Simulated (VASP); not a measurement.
# Hf (P-3m1) in VASP: further runs

Hf is run at these levels: PBE; tasks: single point, relaxation of cell and atoms.

Program: VASP 6.6.1. These are calculated values, not measurements. Logs are shortened: lines on timing, memory, paths and dates and some standing lists are left out, and cuts for length are marked.

### 1 The cell of the first run

It takes space group P-3m1 (No. 164, trigonal). The conventional cell has a = 4.916 Å, b = 4.916 Å, c = 3.358 Å, α = 90.00°, β = 90.00°, γ = 120.00°. Within 3.9 Å of Hf (site symmetry -3m) lie 14 Hf at 2.93 to 3.87 Å. Within 3.9 Å of Hf (site symmetry 3m) lie 14 Hf at 2.93 to 3.87 Å.

### 2 Single point, PBE

File INCAR:

```
SYSTEM = Hf
ALGO = Normal ; EDIFF = 1E-7
ENCUT = 520 ; GGA = PE
ISIF = 2 ; ISMEAR = 0
LASPH = .True. ; LCHARG = .True.
LELF = .True. ; LREAL = .False.
LVHAR = .True. ; LWAVE = .False.
NBANDS = 22 ; NELM = 80
PREC = Accurate ; SIGMA = 0.1
```

File KPOINTS:

```
k-points
0
Gamma
  6 6 6
  0 0 0
```

File POSCAR:

```
Hf
1.0
    4.9162684300      0.0000000000      0.0000000000
   -2.4581342200      4.2576133600      0.0000000000
    0.0000000000      0.0000000000      3.3578803000
Hf
3
Direct
    0.0000000000      0.0000000000      0.0000000000
    0.6666666700      0.3333333300      0.2181831400
    0.3333333300      0.6666666700      0.7818168600
```

Potentials or basis: VASP PAW PBE potentials, release 64 (Hf_pv).

Started as:

```console
$ cat potpaw_PBE.64/Hf_pv/POTCAR > POTCAR
$ mpirun -np 1 vasp_std > vasp.out
```

OUTCAR:

```text
SYSTEM = Hf
   EDIFF = 1E-7
   ENCUT = 520
   GGA = PE
   ISIF = 2
   ISMEAR = 0
   LASPH = .True.
   LREAL = .False.
   NELM = 80
   PREC = Accurate

 ion  position               nearest neighbor table
   1  0.000  0.000  0.000-   2 2.93   3 2.93   2 2.93   3 2.93   2 2.93   3 2.93   3 3.87   2 3.87
                             3 3.87   2 3.87   3 3.87   2 3.87
   2  0.667  0.333  0.218-   1 2.93   1 2.93   1 2.93   3 3.19   3 3.19   3 3.19   3 3.41   3 3.41
                             3 3.41   1 3.87   1 3.87   1 3.87
   3  0.333  0.667  0.782-   1 2.93   1 2.93   1 2.93   2 3.19   2 3.19   2 3.19   2 3.41   2 3.41
                             2 3.41   1 3.87   1 3.87   1 3.87

  LATTYP: Found a hexagonal cell.
 ALAT       =     4.9162684300
 C/A-ratio  =     0.6830140274

  Lattice vectors:

 A1 = (   4.9162684300,   0.0000000000,   0.0000000000)
 A2 = (  -2.4581342200,   4.2576133600,   0.0000000000)
 A3 = (   0.0000000000,   0.0000000000,   3.3578803000)

Analysis of symmetry for initial positions (statically):
=====================================================================
 Subroutine PRICEL returns:
 Original cell was already a primitive cell.

 Routine SETGRP: Setting up the symmetry group for a
 hexagonal supercell.

 Subroutine GETGRP returns: Found 12 space group operations
 (whereof 12 operations were pure point group operations)
 out of a pool of 24 trial point group operations.

The static configuration has the point symmetry D_3d.

Analysis of symmetry for dynamics (positions and initial velocities):
=====================================================================
 Subroutine PRICEL returns:
 Original cell was already a primitive cell.

 Routine SETGRP: Setting up the symmetry group for a
 hexagonal supercell.

 Subroutine GETGRP returns: Found 12 space group operations
 (whereof 12 operations were pure point group operations)
 out of a pool of 24 trial point group operations.

The dynamic configuration has the point symmetry D_3d.

 Subroutine INISYM returns: Found 12 space group operations
 (whereof 12 operations are pure point group operations),
 and found     1 'primitive' translations

----------------------------------------------------------------------------------------

                                     Primitive cell

  volume of cell :      70.2857

  direct lattice vectors                    reciprocal lattice vectors
     4.916268430  0.000000000  0.000000000     0.203406306  0.117436685  0.000000000
    -2.458134220  4.257613360  0.000000000     0.000000000  0.234873370  0.000000000
     0.000000000  0.000000000  3.357880300     0.000000000  0.000000000  0.297806923

  length of vectors
     4.916268430  4.916268439  3.357880300     0.234873371  0.234873370  0.297806923

  position of ions in fractional coordinates (direct lattice)
     0.000000000  0.000000000  0.000000000
     0.666666670  0.333333330  0.218183140
     0.333333330  0.666666670  0.781816860

  ion indices of the primitive-cell ions
   primitive index   ion index
                 1           1
                 2           2
                 3           3

----------------------------------------------------------------------------------------

 KPOINTS: k-points

Automatic generation of k-mesh.
 Grid dimensions read from file:
 generate k-points for:    6    6    6

 Generating k-lattice:

  Cartesian coordinates                     Fractional coordinates (reciprocal lattice)
     0.033901051  0.019572781  0.000000000     0.166666667  0.000000000  0.000000000
     0.000000000  0.039145562  0.000000000     0.000000000  0.166666667  0.000000000
     0.000000000  0.000000000  0.049634487     0.000000000  0.000000000  0.166666667

  Length of vectors
     0.039145562  0.039145562  0.049634487

  Shift w.r.t. Gamma in fractional coordinates (k-lattice)
     0.000000000  0.000000000  0.000000000

 Subroutine IBZKPT returns following result:
 ===========================================

 Found     34 irreducible k-points:

 Following reciprocal coordinates:
            Coordinates               Weight
  0.000000  0.000000  0.000000      1.000000
  0.166667  0.000000  0.000000      6.000000
  0.333333 -0.000000  0.000000      6.000000
  0.500000 -0.000000  0.000000      3.000000
  0.166667  0.166667  0.000000      6.000000
  0.333333  0.166667  0.000000     12.000000
[... 16 lines left out ...]
  0.500000 -0.000000  0.333333      6.000000
  0.166667  0.166667  0.333333     12.000000
 [... further k-points ...]
   k-points           NKPTS =     34   k-points in BZ     NKDIM =     34   number of bands    NBANDS=     22
   number of dos      NEDOS =    301   number of ions     NIONS =      3
   total plane-waves  NPLWV =  44800
   dimension x,y,z NGX =    40 NGY =   40 NGZ =   28
   dimension x,y,z NGXF=    80 NGYF=   80 NGZF=   56
   ions per type =               3
   NGX,Y,Z   is equivalent  to a cutoff of  13.53, 13.53, 13.86 a.u.
   NGXF,Y,Z  is equivalent  to a cutoff of  27.05, 27.05, 27.73 a.u.
 SYSTEM =  Hf
   PREC   = accura    normal or accurate (medium, high low for compatibility)
   ISTART =      0    job   : 0-new  1-cont  2-samecut
   ICHARG =      2    charge: 1-file 2-atom 10-const
   ISPIN  =      1    spin polarized calculation?
   LNONCOLLINEAR =      F non collinear calculations
   LSORBIT =      F    spin-orbit coupling
   LASPH  =      T    aspherical Exc in radial PAW
   ENCUT  =  520.0 eV  38.22 Ry    6.18 a.u.   9.14  9.14  6.24*2*pi/ulx,y,z
   NELM   =     80;   NELMIN=  2; NELMDL= -5     # of ELM steps
   EDIFF  = 0.1E-06   stopping-criterion for ELM
   LREAL  =      F    real-space projection
   EDIFFG = 0.1E-05   stopping-criterion for IOM
   NSW    =      0    number of steps for IOM
   IBRION =     -1    ionic relax: 0-MD 1-quasi-New 2-CG
   NFREE  =      0    steps in history (QN), initial steepest desc. (CG)
   ISIF   =      2    stress and relaxation
   ISYM   =      2    0-nonsym 1-usesym 2-fastsym
   POTIM  = 0.5000    time-step for ionic-motion
   TEBEG  =    0.0;   TEEND  =   0.0 temperature during run
   PSTRESS=    0.0 pullay stress
   NELECT =      30.0000    total number of electrons
   NUPDOWN=      -1.0000    fix difference up-down
   EMIN   =  10.00;   EMAX   =-10.00  energy-range for DOS
   EFERMI =   0.00;   METHOD = LEGACY
   ISMEAR =     0;   SIGMA  =   0.10  broadening in eV -4-tet -1-fermi 0-gaus
   EFERMI_NEDOS =   21; number of points for ismear=-14 and -15
   IALGO  =     38    algorithm
   IMIX   =      4    mixing-type and parameters
     AMIX     =   0.40;   BMIX     =  1.00
     AMIX_MAG =   1.60;   BMIX_MAG =  1.00
  volume/ion in A,a.u.               =      23.43       158.10
  Fermi-wavevector in a.u.,A,eV,Ry     =   1.232612  2.329298 20.671757  1.519331
  Thomas-Fermi vector in A             =   2.367375
   LORBIT       =      0    0 simple, 1 ext, 2 COOP (PROOUT), +10 PAW based schemes
   GGA     = PE    functional components
   LHFCALC =     F    Hartree Fock is set to
   AEXX    =    0.0000 exact exchange contribution
   IVDW    =     0    specifies the selected vdW correction
   LEPSILON=     F    determine dielectric tensor
   LRPA    =     F    only Hartree local field effects (RPA)
 non-spin polarized calculation
 Gauss-broadening in eV      SIGMA  =   0.10
  energy-cutoff  :      520.00
  volume of cell :       70.29
 maximum number of plane-waves:      1908
 NGX is ok and might be reduce to    40

 number of electron      30.0000000 magnetization

 Free energy of the ion-electron system (eV)
  ---------------------------------------------------
  ext. energy  EPLUGINS =         0.00000000
  ---------------------------------------------------
  free energy    TOTEN  =       -28.82478172 eV

  energy without entropy =      -28.80657043  energy(sigma->0) =      -28.81567608

 E-fermi :   4.2625     XC(G=0): -11.0402

 val. band max:        4.2199085641   @ k =   0.0000   0.3333   0.1667
 cond. band min:       4.2704358421   @ k =   0.1667   0.0000   0.0000
 fundamental gap:      0.0505272781
 Fermi energy:         4.2624589238

 k-point     1 :       0.0000    0.0000    0.0000
  band No.  band energies     occupation
      1     -26.3715      2.00000
      2     -26.3715      2.00000
      3     -26.3122      2.00000
      4     -26.3122      2.00000
      5     -26.0310      2.00000
      6     -25.8858      2.00000
[... 14 lines left out ...]
     21       6.9151      0.00000
     22       8.6414      0.00000

 k-point     2 :       0.1667    0.0000    0.0000
  band No.  band energies     occupation
      1     -26.4888      2.00000
      2     -26.4511      2.00000
      3     -26.1835      2.00000
      4     -26.1742      2.00000
      5     -26.0324      2.00000
      6     -25.8921      2.00000
[... 14 lines left out ...]
     21       6.7368      0.00000
     22       8.1663      0.00000

 k-point     3 :       0.3333   -0.0000    0.0000
  band No.  band energies     occupation
      1     -26.5885      2.00000
      2     -26.4286      2.00000
      3     -26.1165      2.00000
      4     -26.0567      2.00000
      5     -26.0343      2.00000
      6     -25.9117      2.00000
[... 14 lines left out ...]
     21       7.3622      0.00000
     22       7.5428      0.00000
[... 476 lines left out ...]
 k-point    23 :       0.5000   -0.0000    0.3333
  band No.  band energies     occupation
      1     -26.5412      2.00000
      2     -26.4204      2.00000
      3     -26.2875      2.00000
      4     -26.0911      2.00000
      5     -26.0604      2.00000
      6     -26.0313      2.00000
[... 14 lines left out ...]
     21       8.2098      0.00000
     22       8.3604      0.00000

 k-point    24 :       0.1667    0.1667    0.3333
  band No.  band energies     occupation
      1     -26.4969      2.00000
      2     -26.4230      2.00000
      3     -26.2185      2.00000
      4     -26.1894      2.00000
      5     -26.0989      2.00000
      6     -26.0382      2.00000
[... 14 lines left out ...]
     21       8.0496      0.00000
     22       8.6328      0.00000

 [... further k-points ...]

------------------------ aborting loop because EDIFF is reached ----------------------------------------

  FORCE on cell =-STRESS in cart. coord.  units (eV):
  Direction    XX          YY          ZZ          XY          YZ          ZX
  --------------------------------------------------------------------------------------
  -------------------------------------------------------------------------------------
  Total        0.6488208      0.6488208     -4.4554707     -0.0000000      0.0000000      0.0000000
  in kB       14.7900044     14.7900044   -101.5633833     -0.0000000      0.0000000      0.0000000
  external PRESSURE =     -23.9944581 kB  Pullay stress =       0.0000000 kB

 VOLUME and BASIS-vectors are now :
 -----------------------------------------------------------------------------
  energy-cutoff  :      520.00
  volume of cell :       70.29
      direct lattice vectors                 reciprocal lattice vectors
     4.916268430  0.000000000  0.000000000     0.203406306  0.117436685  0.000000000
    -2.458134220  4.257613360  0.000000000     0.000000000  0.234873370  0.000000000
     0.000000000  0.000000000  3.357880300     0.000000000  0.000000000  0.297806923

 POSITION                                       TOTAL-FORCE (eV/Angst)
 -----------------------------------------------------------------------------------
      0.00000      0.00000      0.00000        -0.000000      0.000000      0.000000
      2.45813      1.41920      0.73263         0.000000      0.000000      0.985475
     -0.00000      2.83841      2.62525        -0.000000     -0.000000     -0.985475
 -----------------------------------------------------------------------------------
    total drift:                               -0.000000      0.000000     -0.000000

  FREE ENERGIE OF THE ION-ELECTRON SYSTEM (eV)
  ---------------------------------------------------
  free  energy   TOTEN  =       -28.8247817244 eV

  energy  without entropy=      -28.8065704259  energy(sigma->0) =      -28.81567608
```

It took 64 s on 1 thread of Intel Xeon Platinum 8259CL at 2.50GHz (Skylake/Cascade Lake), shared host; peak memory 0.21 GiB.

What came out:

```yaml
Free_energy: -28.8248 eV
Pressure: -2.4 GPa
Largest_force: 0.985 eV/Å
Band_gap_on_the_k_mesh: zero (bands 15 and 16 overlap by 0.39 eV)
```

Forces in eV/Å, atoms in the order of the input:
```
Hf   0.000  0.000  0.000
Hf   0.000  0.000  0.985
Hf   0.000  0.000 -0.985
```

Caveat: the stress differs along the axes, from -10 to 1 GPa; spin-orbit coupling is left out, which moves the levels of the heavy elements.

### 3 Relaxation of cell and atoms, PBE

File INCAR:

```
  ALGO = Fast
  EDIFF = 1E-6
  EDIFFG = -0.04
  ENCUT = 600
  GGA = PE
  IBRION = 2
  ISIF = 3
  ISMEAR = 0
  LASPH = True
  LCHARG = False
  LREAL = False
  LWAVE = False
  NELM = 100
  NSW = 90
  PREC = Accurate
  SIGMA = 0.1
```

File KPOINTS:

```
k-points
0
Gamma
  6 6 6
```

POSCAR is that of step 2.

Potentials or basis: VASP PAW PBE potentials, release 64 (Hf_pv).

Started as:

```console
$ cat potpaw_PBE.64/Hf_pv/POTCAR > POTCAR
$ mpirun -np 1 vasp_std > vasp.out
```

It took 11 min on 1 thread of Intel Xeon Platinum 8259CL at 2.50GHz (Skylake/Cascade Lake), shared host; peak memory 0.23 GiB.

It converged, with:

```yaml
Free_energy: -29.2406 eV
Relaxed_volume: 22.23 Å³/atom
Relaxed_cell: a = 5.018 Å, b = 5.018 Å, c = 3.058 Å, α = 90.00°, β = 90.00°, γ = 120.00°
Space_group_after_relaxing_to_0.1_Å: Im-3m (No. 229)
Energy_gained_by_relaxing: 138.4 meV/atom
Ionic_steps: 15
Pressure_after_relaxing: 0.0 GPa
Largest_force_after_relaxing: 0.014 eV/Å
Band_gap_on_the_k_mesh: zero (bands 15 and 16 overlap by 0.86 eV)
```

Forces on the atoms (eV/Å):
```
Hf   0.000  0.000  0.000
Hf   0.000  0.000  0.014
Hf   0.000  0.000 -0.014
```

Stress tensor (GPa, compression positive):
```
 0.04  0.00  0.00
 0.00  0.04  0.00
 0.00  0.00 -0.06
```

The path:
```tsv
step	energy change (eV)	largest force (eV/Å)	pressure (GPa)	volume (Å³)
1	0.0000	0.9858	-2.39	70.29
2	-0.2674	0.7317	1.46	66.63
3	-0.2746	0.6969	2.38	65.96
4	-0.3214	0.4216	-1.84	68.53
5	-0.3214	0.4281	-1.78	68.47
6	-0.3674	0.2869	-0.86	67.60
7	-0.3990	0.0934	1.01	66.13
8	-0.3991	0.0846	1.18	66.03
9	-0.4074	0.0431	-1.15	67.51
10	-0.4078	0.0527	-0.70	67.25
11	-0.4138	0.0331	-0.45	67.04
12	-0.4142	0.0252	-0.38	66.97
13	-0.4140	0.0164	0.76	66.20
14	-0.4149	0.0221	0.16	66.60
15	-0.4152	0.0142	0.01	66.70
```

Final structure:
```
Hf
1.0
     5.01833    0.00000    0.00000
    -2.50917    4.34600    0.00000
     0.00000    0.00000    3.05832
Hf
3
Direct
  0.00000 0.00000 0.00000
  0.66667 0.33333 0.32642
  0.33333 0.66667 0.67358
```

Levels at points of the mesh, in eV from the Fermi level:
```
           k point  band 11  band 12  band 13  band 14  band 15  band 16  band 17  band 18  band 19
(0.00, 0.00, 0.00)    -1.62    -1.53    -0.57    -0.57    -0.56    -0.56     1.47     1.55     1.55
(0.50, 0.00, 0.00)    -4.46    -3.41    -0.52     0.03     0.07     0.22     0.31     1.05     3.39
(0.00, 0.00, 0.50)    -2.61    -2.49    -2.41    -0.70    -0.70    -0.58    -0.58     4.86     4.86
(0.50, 0.00, 0.50)    -1.77    -1.68    -1.28    -1.19    -0.51     0.37     0.51     1.09     3.43
```

Caveat: spin-orbit coupling is left out, which moves the levels of the heavy elements.

The gap in the log of VASP goes by the Fermi energy; the results here count the filled bands.